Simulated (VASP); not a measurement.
# CoH4 (Im-3m) in VASP: a series of runs

The runs below take CoH4 through relaxation of cell and atoms, single point, with PBE.

Everything below comes from runs of VASP 6.6.1. Logs are shortened: lines on timing, memory, paths and dates and some standing lists are left out, and cuts for length are marked.

**1. The cell of the first run**

Symmetry: Im-3m, No. 229, cubic system. Conventional cell: a = 3.773 Å, b = 3.773 Å, c = 3.773 Å, α = 90.00°, β = 90.00°, γ = 90.00°. Co (site symmetry m-3m) has 8 H at 1.63 Å within 2.2 Å. Within 2.2 Å of H (site symmetry -3m) lie 2 Co at 1.63 Å and 6 H at 1.89 Å.

The cell was generated, and may not be a known phase.

**2. Relaxation of cell and atoms, PBE**

INCAR

```
SYSTEM = CoH4
PREC = Accurate
ENCUT = 600
EDIFF = 1E-7
ISMEAR = 0
SIGMA = 0.1
LREAL = .FALSE.
LASPH = .TRUE.
NELM = 120
ALGO = Normal
ISIF = 3
LWAVE = .FALSE.
LCHARG = .FALSE.
GGA = PE
IBRION = 2
NSW = 100
EDIFFG = -0.01
GGA_COMPAT = .FALSE.
NELMIN = 4
```

KPOINTS

```
Automatic mesh
0
G
  14 14 14
  0 0 0
```

POSCAR

```
CoH4
1.0
   -1.8864919805      1.8864919805      1.8864919805
    1.8864919805     -1.8864919805      1.8864919805
    1.8864919805      1.8864919805     -1.8864919805
Co H
1 4
Direct
    0.0000000000      0.0000000000      0.0000000000
    0.0000000000      0.5000000000      0.0000000000
    0.5000000000      0.5000000000      0.5000000000
    0.0000000000      0.0000000000      0.5000000000
    0.5000000000      0.0000000000      0.0000000000
```

Potentials or basis: VASP PAW PBE potentials, release 64 (Co, H).

On the command line:

```console
$ cat potpaw_PBE.64/Co/POTCAR potpaw_PBE.64/H/POTCAR > POTCAR
$ mpirun -np 1 vasp_std > vasp.out
```

OUTCAR:

```text
SYSTEM = CoH4
   PREC = Accurate
   ENCUT = 600
   EDIFF = 1E-7
   ISMEAR = 0
   LREAL = .FALSE.
   LASPH = .TRUE.
   NELM = 120
   ISIF = 3
   GGA = PE
   IBRION = 2
   NSW = 100
   EDIFFG = -0.01
   NELMIN = 4

 ion  position               nearest neighbor table
   1  0.000  0.000  0.000-   2 1.63   3 1.63   4 1.63   5 1.63   4 1.63   2 1.63   5 1.63   3 1.63

   2  0.000  0.500  0.000-   1 1.63   1 1.63
   3  0.500  0.500  0.500-   1 1.63   1 1.63
   4  0.000  0.000  0.500-   1 1.63   1 1.63
   5  0.500  0.000  0.000-   1 1.63   1 1.63

  LATTYP: Found a body centered cubic cell.
 ALAT       =     3.7729839610

  Lattice vectors:

 A1 = (  -1.8864919805,   1.8864919805,   1.8864919805)
 A2 = (   1.8864919805,  -1.8864919805,   1.8864919805)
 A3 = (   1.8864919805,   1.8864919805,  -1.8864919805)

Analysis of symmetry for initial positions (statically):
=====================================================================
 Subroutine PRICEL returns:
 Original cell was already a primitive cell.

 Routine SETGRP: Setting up the symmetry group for a
 body centered cubic supercell.

 Subroutine GETGRP returns: Found 48 space group operations
 (whereof 48 operations were pure point group operations)
 out of a pool of 48 trial point group operations.

The static configuration has the point symmetry O_h .

Analysis of symmetry for dynamics (positions and initial velocities):
=====================================================================
 Subroutine PRICEL returns:
 Original cell was already a primitive cell.

 Routine SETGRP: Setting up the symmetry group for a
 body centered cubic supercell.

 Subroutine GETGRP returns: Found 48 space group operations
 (whereof 48 operations were pure point group operations)
 out of a pool of 48 trial point group operations.

The dynamic configuration has the point symmetry O_h .

 Subroutine INISYM returns: Found 48 space group operations
 (whereof 48 operations are pure point group operations),
 and found     1 'primitive' translations

----------------------------------------------------------------------------------------

                                     Primitive cell

  volume of cell :      26.8550

  direct lattice vectors                    reciprocal lattice vectors
    -1.886491980  1.886491980  1.886491980     0.000000000  0.265042208  0.265042208
     1.886491980 -1.886491980  1.886491980     0.265042208  0.000000000  0.265042208
     1.886491980  1.886491980 -1.886491980     0.265042208  0.265042208  0.000000000

  length of vectors
     3.267499958  3.267499958  3.267499958     0.374826285  0.374826285  0.374826285

  position of ions in fractional coordinates (direct lattice)
     0.000000000  0.000000000  0.000000000
     0.000000000  0.500000000  0.000000000
     0.500000000  0.500000000  0.500000000
     0.000000000  0.000000000  0.500000000
     0.500000000  0.000000000  0.000000000

  ion indices of the primitive-cell ions
   primitive index   ion index
                 1           1
                 2           2
                 3           3
                 4           4
                 5           5

----------------------------------------------------------------------------------------

 KPOINTS: Automatic mesh

Automatic generation of k-mesh.
 Grid dimensions read from file:
 generate k-points for:   14   14   14

 Generating k-lattice:

  Cartesian coordinates                     Fractional coordinates (reciprocal lattice)
     0.000000000  0.018931586  0.018931586     0.071428571  0.000000000  0.000000000
     0.018931586  0.000000000  0.018931586     0.000000000  0.071428571  0.000000000
     0.018931586  0.018931586  0.000000000     0.000000000  0.000000000  0.071428571

  Length of vectors
     0.026773306  0.026773306  0.026773306

  Shift w.r.t. Gamma in fractional coordinates (k-lattice)
     0.000000000  0.000000000  0.000000000

 Subroutine IBZKPT returns following result:
 ===========================================

 Found    104 irreducible k-points:

 Following reciprocal coordinates:
            Coordinates               Weight
  0.000000  0.000000  0.000000      1.000000
  0.071429  0.000000  0.000000     12.000000
  0.142857  0.000000  0.000000     12.000000
  0.214286  0.000000  0.000000     12.000000
  0.285714  0.000000  0.000000     12.000000
  0.357143  0.000000  0.000000     12.000000
[... 16 lines left out ...]
  0.285714  0.285714  0.000000     24.000000
  0.357143  0.285714 -0.000000     24.000000
 [... further k-points ...]
   k-points           NKPTS =    104   k-points in BZ     NKDIM =    104   number of bands    NBANDS=     10
   number of dos      NEDOS =    301   number of ions     NIONS =      5
   total plane-waves  NPLWV =  21952
   dimension x,y,z NGX =    28 NGY =   28 NGZ =   28
   dimension x,y,z NGXF=    56 NGYF=   56 NGZF=   56
   ions per type =               1   4
   NGX,Y,Z   is equivalent  to a cutoff of  14.25, 14.25, 14.25 a.u.
   NGXF,Y,Z  is equivalent  to a cutoff of  28.49, 28.49, 28.49 a.u.
 SYSTEM =  CoH4
   PREC   = accura    normal or accurate (medium, high low for compatibility)
   ISTART =      0    job   : 0-new  1-cont  2-samecut
   ICHARG =      2    charge: 1-file 2-atom 10-const
   ISPIN  =      1    spin polarized calculation?
   LNONCOLLINEAR =      F non collinear calculations
   LSORBIT =      F    spin-orbit coupling
   LASPH  =      T    aspherical Exc in radial PAW
   ENCUT  =  600.0 eV  44.10 Ry    6.64 a.u.   6.53  6.53  6.53*2*pi/ulx,y,z
   NELM   =    120;   NELMIN=  4; NELMDL= -5     # of ELM steps
   EDIFF  = 0.1E-06   stopping-criterion for ELM
   LREAL  =      F    real-space projection
   EDIFFG = -.1E-01   stopping-criterion for IOM
   NSW    =    100    number of steps for IOM
   IBRION =      2    ionic relax: 0-MD 1-quasi-New 2-CG
   NFREE  =      1    steps in history (QN), initial steepest desc. (CG)
   ISIF   =      3    stress and relaxation
   ISYM   =      2    0-nonsym 1-usesym 2-fastsym
   POTIM  = 0.5000    time-step for ionic-motion
   TEBEG  =    0.0;   TEEND  =   0.0 temperature during run
   PSTRESS=    0.0 pullay stress
   NELECT =      13.0000    total number of electrons
   NUPDOWN=      -1.0000    fix difference up-down
   EMIN   =  10.00;   EMAX   =-10.00  energy-range for DOS
   EFERMI =   0.00;   METHOD = LEGACY
   ISMEAR =     0;   SIGMA  =   0.10  broadening in eV -4-tet -1-fermi 0-gaus
   EFERMI_NEDOS =   21; number of points for ismear=-14 and -15
   IALGO  =     38    algorithm
   IMIX   =      4    mixing-type and parameters
     AMIX     =   0.40;   BMIX     =  1.00
     AMIX_MAG =   1.60;   BMIX_MAG =  1.00
  volume/ion in A,a.u.               =       5.37        36.25
  Fermi-wavevector in a.u.,A,eV,Ry     =   1.285428  2.429106 22.481238  1.652324
  Thomas-Fermi vector in A             =   2.417563
   LORBIT       =      0    0 simple, 1 ext, 2 COOP (PROOUT), +10 PAW based schemes
   GGA     = PE    functional components
   LHFCALC =     F    Hartree Fock is set to
   AEXX    =    0.0000 exact exchange contribution
   IVDW    =     0    specifies the selected vdW correction
   LEPSILON=     F    determine dielectric tensor
   LRPA    =     F    only Hartree local field effects (RPA)
 conjugate gradient relaxation of ions
 non-spin polarized calculation
 Gauss-broadening in eV      SIGMA  =   0.10
  energy-cutoff  :      600.00
  volume of cell :       26.85
 maximum number of plane-waves:       935
 NGX is ok and might be reduce to    28

--------------------------------------- Ionic step        1  -------------------------------------------

 number of electron      12.9999997 magnetization

 Free energy of the ion-electron system (eV)
  ---------------------------------------------------
  ext. energy  EPLUGINS =         0.00000000
  ---------------------------------------------------
  free energy    TOTEN  =       -18.48663984 eV

  energy without entropy =      -18.48284018  energy(sigma->0) =      -18.48474001

------------------------ aborting loop because EDIFF is reached ----------------------------------------

  FORCE on cell =-STRESS in cart. coord.  units (eV):
  Direction    XX          YY          ZZ          XY          YZ          ZX
  --------------------------------------------------------------------------------------
  -------------------------------------------------------------------------------------
  Total       -0.1362384     -0.1362384     -0.1362384      0.0000000     -0.0000000      0.0000000
  in kB       -8.1280284     -8.1280284     -8.1280284      0.0000000     -0.0000000      0.0000000
  external PRESSURE =      -8.1280284 kB  Pullay stress =       0.0000000 kB

 VOLUME and BASIS-vectors are now :
 -----------------------------------------------------------------------------
  energy-cutoff  :      600.00
  volume of cell :       26.85
      direct lattice vectors                 reciprocal lattice vectors
    -1.886491980  1.886491980  1.886491980     0.000000000  0.265042208  0.265042208
     1.886491980 -1.886491980  1.886491980     0.265042208  0.000000000  0.265042208
     1.886491980  1.886491980 -1.886491980     0.265042208  0.265042208  0.000000000

 POSITION                                       TOTAL-FORCE (eV/Angst)
 -----------------------------------------------------------------------------------
      0.00000      0.00000      0.00000         0.000000      0.000000      0.000000
      0.94325     -0.94325      0.94325        -0.000000      0.000000     -0.000000
      0.94325      0.94325      0.94325         0.000000     -0.000000     -0.000000
      0.94325      0.94325     -0.94325        -0.000000     -0.000000     -0.000000
     -0.94325      0.94325      0.94325         0.000000     -0.000000      0.000000
 -----------------------------------------------------------------------------------
    total drift:                               -0.000000     -0.000000     -0.000000

  FREE ENERGIE OF THE ION-ELECTRON SYSTEM (eV)
  ---------------------------------------------------
  free  energy   TOTEN  =       -18.4866398431 eV

  energy  without entropy=      -18.4828401784  energy(sigma->0) =      -18.48474001

--------------------------------------- Ionic step        2  -------------------------------------------

 number of electron      12.9999999 magnetization

 Free energy of the ion-electron system (eV)
  ---------------------------------------------------
  ext. energy  EPLUGINS =         0.00000000
  ---------------------------------------------------
  free energy    TOTEN  =       -18.48700564 eV

  energy without entropy =      -18.48322037  energy(sigma->0) =      -18.48511301

 E-fermi :   3.4006     XC(G=0): -10.9828

 val. band max:        3.3751348805   @ k =   0.5000   0.5000   0.1429
 cond. band min:       3.4113371420   @ k =   0.5000   0.5000   0.2143
 fundamental gap:      0.0362022616
 Fermi energy:         3.4005578154

 k-point     1 :       0.0000    0.0000    0.0000
  band No.  band energies     occupation
      1      -7.3394      2.00000
      2      -0.2212      2.00000
      3      -0.2212      2.00000
      4      -0.2212      2.00000
      5       2.7289      2.00000
      6       2.7289      2.00000
      7      10.7320      0.00000
      8      10.7320      0.00000
      9      10.7320      0.00000
     10      15.9163      0.00000
[... 287 lines left out ...]
 k-point    24 :       0.3571    0.2857   -0.0000
  band No.  band energies     occupation
      1      -2.3744      2.00000
      2      -1.8114      2.00000
      3      -1.3890      2.00000
      4       1.5539      2.00000
      5       2.5227      2.00000
      6       2.5803      2.00000
      7       3.3581      1.45196
      8       3.9120      0.00000
      9       7.8210      0.00000
     10      15.4622      0.00000

 [... further k-points ...]

------------------------ aborting loop because EDIFF is reached ----------------------------------------

  FORCE on cell =-STRESS in cart. coord.  units (eV):
  Direction    XX          YY          ZZ          XY          YZ          ZX
  --------------------------------------------------------------------------------------
  -------------------------------------------------------------------------------------
  Total       -0.0492393     -0.0492393     -0.0492393      0.0000000      0.0000000     -0.0000000
  in kB       -2.9492484     -2.9492484     -2.9492484      0.0000000      0.0000000     -0.0000000
  external PRESSURE =      -2.9492484 kB  Pullay stress =       0.0000000 kB

 VOLUME and BASIS-vectors are now :
 -----------------------------------------------------------------------------
  energy-cutoff  :      600.00
  volume of cell :       26.75
      direct lattice vectors                 reciprocal lattice vectors
    -1.884012186  1.884012186  1.884012186     0.000000000  0.265391065  0.265391065
     1.884012186 -1.884012186  1.884012186     0.265391065  0.000000000  0.265391065
     1.884012186  1.884012186 -1.884012186     0.265391065  0.265391065  0.000000000

 POSITION                                       TOTAL-FORCE (eV/Angst)
 -----------------------------------------------------------------------------------
      0.00000      0.00000      0.00000        -0.000000     -0.000000      0.000000
      2.82602      0.94201     -0.94201         0.000000      0.000000      0.000000
      0.94201      0.94201      0.94201         0.000000     -0.000000      0.000000
      0.94201      0.94201      2.82602        -0.000000     -0.000000     -0.000000
     -0.94201      0.94201      0.94201        -0.000000     -0.000000     -0.000000
 -----------------------------------------------------------------------------------
    total drift:                                0.000000     -0.000000      0.000000

  FREE ENERGIE OF THE ION-ELECTRON SYSTEM (eV)
  ---------------------------------------------------
  free  energy   TOTEN  =       -18.4870056415 eV

  energy  without entropy=      -18.4832203695  energy(sigma->0) =      -18.48511301

 reached required accuracy - stopping structural energy minimisation
```

It took 69 s on 1 thread of Intel Xeon (Emerald Rapids), shared host; peak memory 0.19 GiB.

What came out:

```
Free energy                           : -18.4870 eV
Relaxed volume                        : 5.35 Å³/atom
Relaxed cell                          : a = 3.263 Å, b = 3.263 Å, c = 3.263 Å, α = 109.47°, β = 109.47°, γ = 109.47°
Space group after relaxing (to 0.1 Å) : Im-3m (No. 229)
Energy gained by relaxing             : 0.1 meV/atom
Ionic steps                           : 2
Pressure after relaxing               : -0.3 GPa
Band gap on the k mesh                : zero (an odd number of electrons rules out a gap without spin polarisation)
```

Step by step:
```csv
step,energy change (eV),largest force (eV/Å),pressure (GPa),volume (Å³)
1,0.0000,0.0000,-0.81,26.85
2,-0.0004,0.0000,-0.29,26.75
```

Final structure:
```yaml
crystal:
  lattice:
    - [-1.88401, 1.88401, 1.88401]
    - [1.88401, -1.88401, 1.88401]
    - [1.88401, 1.88401, -1.88401]
  atoms:
    - { symbol: Co, position: [0.00000, 0.00000, 0.00000] }
    - { symbol: H, position: [0.00000, 0.50000, 0.00000] }
    - { symbol: H, position: [0.50000, 0.50000, 0.50000] }
    - { symbol: H, position: [0.00000, 0.00000, 0.50000] }
    - { symbol: H, position: [0.50000, 0.00000, 0.00000] }
```

Caveat: an odd number of electrons without spin polarisation forces a metal; a magnetic or distorted state may lie lower; the run has no spin polarisation. Spin polarisation is off, so any magnetic state and its effect on volume and gap are missing.

[end of part 1 of 2]

The gap in the log of VASP goes by the Fermi energy; the results here count the filled bands.